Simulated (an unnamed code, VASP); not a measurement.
**One calculation of PtSe2, two programs**

POSCAR

```
PtSe2
1.0
    3.6657592928      0.0000000000      0.0000000000
   -1.8328796464      3.1746406718      0.0000000000
    0.0000000000      0.0000000000     30.0620632936
Pt Se
1 2
Direct
    0.0000000000      0.0000000000      0.2993806484
    0.3333333333      0.6666666667      0.3438906379
    0.6666666667      0.3333333333      0.2548706588
```

INCAR.step1

```
PREC     = Accurate       # precision mode
ENCUT    = 520            # plane-wave cutoff, eV
ISMEAR   = 0              # smearing method
SIGMA    = 0.01           # smearing width, eV
LREAL    = False          # projectors in reciprocal space
LASPH    = True           # aspherical terms in the spheres
NELM     = 100            # most SCF steps
LDIPOL   = True         
IDIPOL   = 3            
DIPOL    = 0.5 0.5 0.299
NBANDS   = 18             # bands
GGA      = PE             # functional
ALGO     = Normal         # electronic algorithm
EDIFF    = 1E-4           # SCF threshold, eV
LWAVE    = True           # write WAVECAR
LCHARG   = False          # write CHGCAR
```

INCAR.step2

```
PREC     = Accurate       # precision mode
ENCUT    = 520            # plane-wave cutoff, eV
EDIFF    = 1E-7           # SCF threshold, eV
ISMEAR   = 0              # smearing method
SIGMA    = 0.01           # smearing width, eV
LREAL    = False          # projectors in reciprocal space
LASPH    = True           # aspherical terms in the spheres
NELM     = 100            # most SCF steps
ALGO     = Normal         # electronic algorithm
ISIF     = 2              # what is computed and relaxed
LWAVE    = False          # write WAVECAR
LCHARG   = False          # write CHGCAR
LDIPOL   = True         
IDIPOL   = 3            
DIPOL    = 0.5 0.5 0.299
METAGGA  = R2SCAN         # meta-GGA
LMIXTAU  = True         
NBANDS   = 18             # bands
ISTART   = 1
```

The input KPOINTS:

```
regular mesh
0
Gamma
  12 12 1
```

Input for the unnamed code:

```yaml
crystal:
  lattice:
    - [3.6657592928, 0.0, 0.0]
    - [-1.8328796464, 3.1746406718, 0.0]
    - [0.0, 0.0, 30.0620632936]
  atoms:
    - { symbol: Pt, position: [0.0, 0.0, 0.2993806484] }
    - { symbol: Se, position: [0.3333333333, 0.6666666667, 0.3438906379] }
    - { symbol: Se, position: [0.6666666667, 0.3333333333, 0.2548706588] }
  periodic: [true, true, false]
kpoints:
  mp_grid: { grid: [12, 12, 1] }
  band_path:
    path:
      - [0.0, 0.0, 0.0]
      - [0.5, 0.0, 0.0]
      - [0.3333333333, 0.3333333333, 0.0]
      - [0.2, 0.0, 0.0]
      - [-0.072917, 0.0, 0.0]
      - [0.0, 0.229167, 0.0]
    npoints: 1
hamiltonian:
  xc: r2scan
scf:
  occupations: { method: fixed }
  n_extra_bands: 4
output:
  forces: true
  stress: true
  eigenvalues: true
```

Change from the starting cell: hydrostatic strain -1.0%.

Alike in both runs: task single point; functional r2SCAN; k mesh 12 × 12 × 1; no spin polarisation.

|  | VASP | unnamed code |
| --- | --- | --- |
| version | VASP 6.6.1 | unnamed code |
| potentials or method | VASP PAW PBE potentials, release 64 (Pt, Se) | plane waves, PAW |
| plane-wave cutoff (eV) | 520 | 500 |
| occupations | gaussian, width 0.01 eV | fixed |
| valence electrons in the cell | 22 | 50 |

The unnamed code gave:

| Quantity | Value |
| --- | --- |
| gap on the k mesh at the Fermi level (eV) | 1.58 |
| rms of the force components (eV/Å) | 0.002 |

Q: What did VASP give for the same quantities?

A: gap on the k mesh at the Fermi level (eV): 1.56; rms of the force components (eV/Å): 0.007.

VASP's potentials were made for PBE, not for r2SCAN. Atom by atom the forces differ by 0.005 eV/Å (rms over components). VASP's potentials hold 22 valence electrons a cell and the unnamed code's 50, so a difference there can come from the potentials and not from the codes.

Spin-orbit coupling is off throughout.

Run times:

- unnamed code: 12 s of wall time on 2 threads of an AMD EPYC 7R13 (Zen 3), started by `dft run input.yaml --threads 2 --pin off --max-ram 20275MiB --backend cpu --events-out ev --progress --plain --runs-dir out`.

Each run was timed once on a host shared with other jobs, which can slow it. A run may also have computed things that aren't shown. The unnamed code was a development build.
